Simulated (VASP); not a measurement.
**SnC4: relaxation of cell and atoms with PBE**

Crystal: SnC4.

```
Sn C
1.0
     4.60021    0.00000    0.00000
     0.00000    4.60021    0.00000
     0.00000    0.00000    4.60021
Sn C
1 4
Direct
  0.00000 0.00000 0.00000
  0.24378 0.75622 0.75622
  0.75622 0.24378 0.75622
  0.75622 0.75622 0.24378
  0.24378 0.24378 0.24378
```

The cell was generated, and may not be a known phase.

```yaml
Program: VASP 6.6.1
Task: relaxation of cell and atoms
Functional: PBE
Potentials_or_basis: VASP PAW PBE potentials, release 64 (Sn_d, C)
Cutoff: 600 eV
k_mesh: 4 × 4 × 4
Occupations: gaussian, width 0.2 eV
Spin: no spin polarisation
Dipole_correction: no
Further_INCAR_settings: ALGO = Normal; EDIFF = 1e-07; IBRION = 2; EDIFFG = -0.08; NSW = 36; ISIF = 3
```

```json
{
 "Relaxed volume": "10.40 Å³/atom",
 "Relaxed cell": "a = 3.732 Å, b = 3.732 Å, c = 3.732 Å, α = 90.00°, β = 90.00°, γ = 90.00°",
 "Space group after relaxing (to 0.1 Å)": "P-43m (No. 215)",
 "Pressure after relaxing": "-0.1 GPa",
 "Largest force after relaxing": "0.050 eV/Å",
 "Band gap on the k mesh": "zero (bands 15 and 16 overlap by 0.04 eV)"
}
```

Forces on the atoms (eV/Å):
```
Sn   0.000  0.000  0.000
C    0.029 -0.029 -0.029
C   -0.029  0.029 -0.029
C   -0.029 -0.029  0.029
C    0.029  0.029  0.029
```

Final structure:
```xyz
5
Lattice="3.7324 0.0000 0.0000 0.0000 3.7324 0.0000 0.0000 0.0000 3.7324" Properties=species:S:1:pos:R:3 pbc="T T T"
Sn    0.0000    0.0000    0.0000
C     1.3288    2.4035    2.4035
C     2.4035    1.3288    2.4035
C     2.4035    2.4035    1.3288
C     1.3288    1.3288    1.3288
```

Levels at points of the mesh, in eV from the Fermi level:
| k point | band 11 | band 12 | band 13 | band 14 | band 15 | band 16 | band 17 | band 18 | band 19 |
| --- | --- | --- | --- | --- | --- | --- | --- | --- | --- |
| (0.00, 0.00, 0.00) | -4.23 | -4.23 | -2.75 | -2.75 | -2.75 | 0.81 | 5.16 | 5.16 | 5.16 |
| (0.50, 0.00, 0.00) | -5.90 | -3.98 | -3.98 | -3.74 | -0.96 | 1.23 | 2.35 | 4.86 | 4.86 |
| (0.50, 0.50, 0.00) | -5.74 | -3.59 | -3.59 | -1.88 | -0.14 | 1.38 | 1.38 | 1.72 | 3.90 |
| (0.50, 0.50, 0.50) | -6.37 | -6.37 | -6.37 | -0.71 | 0.05 | 0.05 | 5.07 | 5.07 | 5.07 |

It took 6.1 min on 1 thread of Intel Xeon 8481C, on a shared host, peak memory 0.26 GiB.

Caveat: the volume moved by over 15 % at a fixed basis, so the end points are rough; semilocal functionals underestimate gaps, and a narrow one can read as zero; spin-orbit coupling is left out, which moves the levels of the heavy elements; the relaxation stopped at a loose force limit of 0.08 eV/Å, so its end isn't a converged minimum.
